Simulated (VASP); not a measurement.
# ZrWSe3 (R-3) in VASP: single point with PBE

Aim: the single point of ZrWSe3 with PBE.

Everything below comes from runs of VASP 6.6.1. Logs are shortened: lines on timing, memory, paths and dates and some standing lists are left out, and cuts for length are marked.

## (1) The cell of the first run

It takes space group R-3 (No. 148, trigonal). Conventional cell: a = 6.440 Å, b = 6.440 Å, c = 18.291 Å, α = 90.00°, β = 90.00°, γ = 120.00°. Zr (site symmetry 3) has 6 Se at 2.71 to 2.72 Å and 1 W at 2.95 Å and 3 Zr at 3.72 Å within 3.8 Å. W (site symmetry 3) has 6 Se at 2.58 Å and 1 Zr at 2.95 Å within 3.4 Å. Se (site symmetry 1) has 2 W at 2.58 Å and 2 Zr at 2.71 to 2.72 Å within 3.4 Å.

## (2) Single point, PBE

Input file INCAR:

```
  ALGO = Normal
  EDIFF = 1E-6
  ENCUT = 500
  GGA = PE
  GGA_COMPAT = False
  ISIF = 2
  ISMEAR = 0
  LASPH = True
  LCHARG = False
  LREAL = False
  LWAVE = False
  NBANDS = 55
  NELM = 120
  PREC = Accurate
  SIGMA = 0.15
```

Input file KPOINTS:

```
k-points
0
Gamma
  2 2 2
```

Input file POSCAR:

```
ZrWSe3
1.0
    3.2198001637      1.8589524896      6.0969356420
   -3.2198001637      1.8589524896      6.0969356420
    0.0000000000     -3.7179049841      6.0969356405
Zr W Se
2 2 6
Direct
    0.6686473782      0.6686473782      0.6686473782
    0.3313526218      0.3313526218      0.3313526218
    0.8297932952      0.8297932952      0.8297932952
    0.1702067048      0.1702067048      0.1702067048
    0.9029405396      0.5873340899      0.2418257871
    0.2418257871      0.9029405396      0.5873340899
    0.5873340899      0.2418257871      0.9029405396
    0.0970594604      0.4126659101      0.7581742129
    0.7581742129      0.0970594604      0.4126659101
    0.4126659101      0.7581742129      0.0970594604
```

Potentials or basis: VASP PAW PBE potentials, release 64 (Zr_sv, W_sv, Se).

Command:

```sh
cat potpaw_PBE.64/Zr_sv/POTCAR potpaw_PBE.64/W_sv/POTCAR potpaw_PBE.64/Se/POTCAR > POTCAR
mpirun -np 1 vasp_std > vasp.out
```

OUTCAR:

```text
EDIFF = 1E-6
   ENCUT = 500
   GGA = PE
   ISIF = 2
   ISMEAR = 0
   LASPH = True
   LREAL = False
   NELM = 120
   PREC = Accurate

 ion  position               nearest neighbor table
   1  0.669  0.669  0.669-   5 2.71   7 2.71   6 2.71  10 2.72   9 2.72   8 2.72   3 2.95   2 3.72
                             2 3.72   2 3.72
   2  0.331  0.331  0.331-   8 2.71  10 2.71   9 2.71   7 2.72   6 2.72   5 2.72   4 2.95   1 3.72
                             1 3.72   1 3.72
   3  0.830  0.830  0.830-   5 2.58   6 2.58   7 2.58   9 2.58  10 2.58   8 2.58   1 2.95
   4  0.170  0.170  0.170-   8 2.58   9 2.58  10 2.58   6 2.58   7 2.58   5 2.58   2 2.95
   5  0.903  0.587  0.242-   3 2.58   4 2.58   1 2.71   2 2.72
   6  0.242  0.903  0.587-   3 2.58   4 2.58   1 2.71   2 2.72
   7  0.587  0.242  0.903-   3 2.58   4 2.58   1 2.71   2 2.72
   8  0.097  0.413  0.758-   4 2.58   3 2.58   2 2.71   1 2.72
   9  0.758  0.097  0.413-   4 2.58   3 2.58   2 2.71   1 2.72
  10  0.413  0.758  0.097-   4 2.58   3 2.58   2 2.71   1 2.72

  LATTYP: Found a trigonal (rhomboedric) cell.
 ALAT       =     7.1411092749
 COS(alpha) =     0.5934102048

  Lattice vectors:

 A1 = (   3.2198001637,   1.8589524896,   6.0969356420)
 A2 = (  -3.2198001637,   1.8589524896,   6.0969356420)
 A3 = (   0.0000000000,  -3.7179049841,   6.0969356405)

Analysis of symmetry for initial positions (statically):
=====================================================================
 Subroutine PRICEL returns:
 Original cell was already a primitive cell.

 Routine SETGRP: Setting up the symmetry group for a
 trigonal (rhombohedral) supercell.

 Subroutine GETGRP returns: Found  6 space group operations
 (whereof  6 operations were pure point group operations)
 out of a pool of 12 trial point group operations.

The static configuration has the point symmetry S_6 .

Analysis of symmetry for dynamics (positions and initial velocities):
=====================================================================
 Subroutine PRICEL returns:
 Original cell was already a primitive cell.

 Routine SETGRP: Setting up the symmetry group for a
 trigonal (rhombohedral) supercell.

 Subroutine GETGRP returns: Found  6 space group operations
 (whereof  6 operations were pure point group operations)
 out of a pool of 12 trial point group operations.

The dynamic configuration has the point symmetry S_6 .

 Subroutine INISYM returns: Found  6 space group operations
[... 100 lines left out ...]
   POTIM  = 0.5000    time-step for ionic-motion
   TEBEG  =    0.0;   TEEND  =   0.0 temperature during run
   PSTRESS=    0.0 pullay stress
   NELECT =      88.0000    total number of electrons
   NUPDOWN=      -1.0000    fix difference up-down
   EMIN   =  10.00;   EMAX   =-10.00  energy-range for DOS
   EFERMI =   0.00;   METHOD = LEGACY
   ISMEAR =     0;   SIGMA  =   0.15  broadening in eV -4-tet -1-fermi 0-gaus
   EFERMI_NEDOS =   21; number of points for ismear=-14 and -15
   IALGO  =     38    algorithm
   IMIX   =      4    mixing-type and parameters
     AMIX     =   0.40;   BMIX     =  1.00
     AMIX_MAG =   1.60;   BMIX_MAG =  1.00
  volume/ion in A,a.u.               =      21.90       147.76
  Fermi-wavevector in a.u.,A,eV,Ry     =   1.208136  2.283045 19.858951  1.459592
  Thomas-Fermi vector in A             =   2.343752
   LORBIT       =      0    0 simple, 1 ext, 2 COOP (PROOUT), +10 PAW based schemes
   GGA     = PE    functional components
   LHFCALC =     F    Hartree Fock is set to
   AEXX    =    0.0000 exact exchange contribution
   IVDW    =     0    specifies the selected vdW correction
   LEPSILON=     F    determine dielectric tensor
   LRPA    =     F    only Hartree local field effects (RPA)
 non-spin polarized calculation
 Gauss-broadening in eV      SIGMA  =   0.15
  energy-cutoff  :      500.00
  volume of cell :      218.96
 maximum number of plane-waves:      5578
 NGX is ok and might be reduce to    54

 number of electron      87.9999997 magnetization

 Free energy of the ion-electron system (eV)
  ---------------------------------------------------
  ext. energy  EPLUGINS =         0.00000000
  ---------------------------------------------------
  free energy    TOTEN  =       -70.03336615 eV

  energy without entropy =      -69.94581795  energy(sigma->0) =      -69.98959205

 E-fermi :   6.5494     XC(G=0): -10.4482

 val. band max:        6.5203684875   @ k =   0.0000   0.0000   0.0000
 cond. band min:       6.6732451764   @ k =   0.0000   0.0000   0.0000
 fundamental gap:      0.1528766889
 Fermi energy:         6.5494444486

 k-point     1 :       0.0000    0.0000    0.0000
  band No.  band energies     occupation
      1     -67.9396      2.00000
      2     -67.9384      2.00000
      3     -42.8995      2.00000
      4     -42.8873      2.00000
      5     -32.2551      2.00000
      6     -32.2551      2.00000
[... 221 lines left out ...]
     54       9.2861      0.00000
     55       9.4577      0.00000

------------------------ aborting loop because EDIFF is reached ----------------------------------------

  FORCE on cell =-STRESS in cart. coord.  units (eV):
  Direction    XX          YY          ZZ          XY          YZ          ZX
  --------------------------------------------------------------------------------------
  -------------------------------------------------------------------------------------
  Total        0.3980731      0.3980731     -0.1006987      0.0000002      0.0000000      0.0000000
  in kB        2.9128176      2.9128176     -0.7368417      0.0000016      0.0000000      0.0000000
  external PRESSURE =       1.6962645 kB  Pullay stress =       0.0000000 kB

 VOLUME and BASIS-vectors are now :
 -----------------------------------------------------------------------------
  energy-cutoff  :      500.00
  volume of cell :      218.96
      direct lattice vectors                 reciprocal lattice vectors
     3.219800164  1.858952490  6.096935642     0.155289140  0.089656227  0.054672274
    -3.219800164  1.858952490  6.096935642    -0.155289140  0.089656227  0.054672274
     0.000000000 -3.717904984  6.096935640     0.000000000 -0.179312454  0.054672274

 POSITION                                       TOTAL-FORCE (eV/Angst)
 -----------------------------------------------------------------------------------
      0.00000     -0.00000     12.23010        -0.000000     -0.000000      0.033268
      0.00000     -0.00000      6.06071        -0.000000      0.000000     -0.033268
      0.00000     -0.00000     15.17759        -0.000000      0.000000     -0.038199
      0.00000     -0.00000      3.11322        -0.000000     -0.000000      0.038199
      1.01619      1.87126     10.56050         0.010609      0.001835     -0.007292
     -2.12866     -0.05559     10.56050        -0.006894      0.008270     -0.007292
      1.11247     -1.81568     10.56050        -0.003715     -0.010105     -0.007292
     -1.01619     -1.87126      7.73030        -0.010609     -0.001835      0.007292
      2.12866      0.05559      7.73030         0.006894     -0.008270      0.007292
     -1.11247      1.81568      7.73030         0.003715      0.010105      0.007292
 -----------------------------------------------------------------------------------
    total drift:                                0.000000     -0.000000      0.000000

  FREE ENERGIE OF THE ION-ELECTRON SYSTEM (eV)
  ---------------------------------------------------
  free  energy   TOTEN  =       -70.0333661462 eV

  energy  without entropy=      -69.9458179451  energy(sigma->0) =      -69.98959205
```

stdout:

```text
POSCAR found type information on POSCAR ZrW Se
 POSCAR found :  3 types and      10 ions
 scaLAPACK will be used
 LDA part: xc-table for (Slater+PW92), standard interpolation
 POSCAR, INCAR and KPOINTS ok, starting setup
 FFT: planning ... GRIDC
 FFT: planning ... GRID_SOFT
 FFT: planning ... GRID
 WAVECAR not read
 entering main loop
```

Wall time 2.1 min (1 thread of Intel Xeon (Emerald Rapids), shared host); peak memory 0.41 GiB.

What came out:

```yaml
Free_energy: -70.0334 eV
Pressure: 0.2 GPa
Largest_force: 0.038 eV/Å
Band_gap_on_the_k_mesh: 0.02 eV (least direct gap 0.30 eV)
```

Forces on the atoms (eV/Å):
```
Zr   0.000  0.000  0.033
Zr   0.000  0.000 -0.033
W    0.000  0.000 -0.038
W    0.000  0.000  0.038
Se   0.011  0.002 -0.007
Se  -0.007  0.008 -0.007
Se  -0.004 -0.010 -0.007
Se  -0.011 -0.002  0.007
Se   0.007 -0.008  0.007
Se   0.004  0.010  0.007
```

Caveat: the k points lie up to 0.59 Å⁻¹ apart; the smearing spreads over this small gap; spin-orbit coupling is left out, which moves the levels of the heavy elements. A k mesh can miss the band edges.

The gap in the log of VASP goes by the Fermi energy; the results here count the filled bands.